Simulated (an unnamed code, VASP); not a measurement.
## Two plane-wave programs on GaN

```xyz
2
Lattice="2.6956 0.0000 0.0000 0.0000 2.6956 0.0000 0.0000 0.0000 2.6956" Properties=species:S:1:pos:R:3 pbc="T T T"
Ga    0.0000    0.0000    0.0000
N     1.3478    1.3478    1.3478
```

Alike in both runs: task single point; functional r2SCAN; dispersion rVV10; k mesh 6 × 6 × 6; occupations fermi-dirac, width 0.02 eV; no spin polarisation.

|  | VASP | unnamed code |
| --- | --- | --- |
| version | VASP 6.6.1 | unnamed code |
| potentials or method | VASP PAW PBE potentials, release 64 (Ga_d, N) | plane waves |
| plane-wave cutoff (eV) | 660 | 500 |
| valence electrons in the cell | 18 | 18 |

The unnamed code gave:

| Item | Value |
| --- | --- |
| pressure (GPa) | -1.0 |

Problem. Estimate VASP's values.

Solution. Pressure (GPa): -0.5.

VASP's potentials were made for PBE, not for r2SCAN.

The k mesh is coarse, so the values compare programs but aren't converged.

How long it took:

|  | VASP | unnamed code |
| --- | --- | --- |
| wall time | not given | 5.6 s |
| run on | 1 core | 4 threads |
| processor | Intel Xeon 8259CL | not recorded |
| launch command | `mpirun -np 1 vasp_std > vasp.out` | `dft run input.yaml --threads 4 --pin off --max-ram 3686MiB --backend cpu --events-out ev --progress --plain --runs-dir out` |

Each run was timed once on a host shared with other jobs, which can slow it. A run may also have computed things that aren't shown. The unnamed code was a development build. These times show the scale of the cost.
